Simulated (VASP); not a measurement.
Wanted: the native input for a VASP 6.6.1 run.

```yaml
Task: single point
Functional: r2SCAN
Potentials_or_basis: VASP PAW PBE potentials, release 64 (Al, As)
Cutoff: 550 eV
k_mesh: 4 × 4 × 4, shifted
Occupations: fermi-dirac, width 0.15 eV
Spin: no spin polarisation
Dipole_correction: no
Further_INCAR_settings: ALGO = Normal; EDIFF = 1e-06; NBANDS = 11
```

AlAs:

```xyz
2
Lattice="0.0000 2.8304 2.8304 2.8304 0.0000 2.8304 2.8304 2.8304 0.0000" Properties=species:S:1:pos:R:3 pbc="T T T"
Al    0.0000    0.0000    0.0000
As    1.4294    1.4152    1.4294
```

The input as run:

POSCAR

```
AlAs
1.0
    0.0000000000      2.8304000000      2.8304000000
    2.8304000000      0.0000000000      2.8304000000
    2.8304000000      2.8304000000      0.0000000000
Al As
1 1
Direct
    0.0000000000      0.0000000000      0.0000000000
    0.2500000000      0.2550000000      0.2500000000
```

INCAR.step1

```
SYSTEM = AlAs
PREC     = Accurate       ! precision mode
ENCUT    = 550            ! plane-wave cutoff, eV
ISMEAR   = -1             ! smearing method
SIGMA    = 0.15           ! smearing width, eV
LREAL    = .False.        ! projectors in reciprocal space
LASPH    = .True.         ! aspherical terms in the spheres
NELM     = 120            ! most SCF steps
NBANDS   = 11             ! bands
GGA      = PE             ! functional
ALGO     = Normal         ! electronic algorithm
EDIFF    = 1E-5           ! SCF threshold, eV
LWAVE    = .True.         ! write WAVECAR
LCHARG   = .False.        ! write CHGCAR
GGA_COMPAT= .False.
```

INCAR.step2

```
SYSTEM = AlAs
PREC     = Accurate       ! precision mode
ENCUT    = 550            ! plane-wave cutoff, eV
EDIFF    = 1E-6           ! SCF threshold, eV
ISMEAR   = -1             ! smearing method
SIGMA    = 0.15           ! smearing width, eV
LREAL    = .False.        ! projectors in reciprocal space
LASPH    = .True.         ! aspherical terms in the spheres
NELM     = 120            ! most SCF steps
ALGO     = Normal         ! electronic algorithm
ISIF     = 2              ! what is computed and relaxed
LWAVE    = .False.        ! write WAVECAR
LCHARG   = .False.        ! write CHGCAR
METAGGA  = R2SCAN         ! meta-GGA
LMIXTAU  = .True.       
NBANDS   = 11             ! bands
ISTART   = 1            
GGA_COMPAT= .False.
```

KPOINTS

```
Automatic mesh
0
Gamma
  4 4 4
  0.5 0.5 0.5
```

Potentials or basis: VASP PAW PBE potentials, release 64 (Al, As).

The run is started by

```console
$ cat potpaw_PBE.64/Al/POTCAR potpaw_PBE.64/As/POTCAR > POTCAR
$ cp INCAR.step1 INCAR
$ mpirun -np 1 vasp_std > vasp.out
$ cp INCAR.step2 INCAR
$ mpirun -np 1 vasp_std > vasp.out
```

Results of the run:

```yaml
Pressure: 0.7 GPa
Largest_force: 0.191 eV/Å
Band_gap_on_the_k_mesh: 2.34 eV (least direct gap 3.49 eV)
```

Caveat: the PAW data sets were made with another functional, which shifts forces and pressure a little; a shifted mesh leaves out Γ, where band edges can lie.

Wall time 75 s on 1 thread of Intel(R) Xeon(R) Platinum 8375C CPU @ 2.90GHz (Ice Lake), with other jobs on the host, peak memory 0.2 GiB.
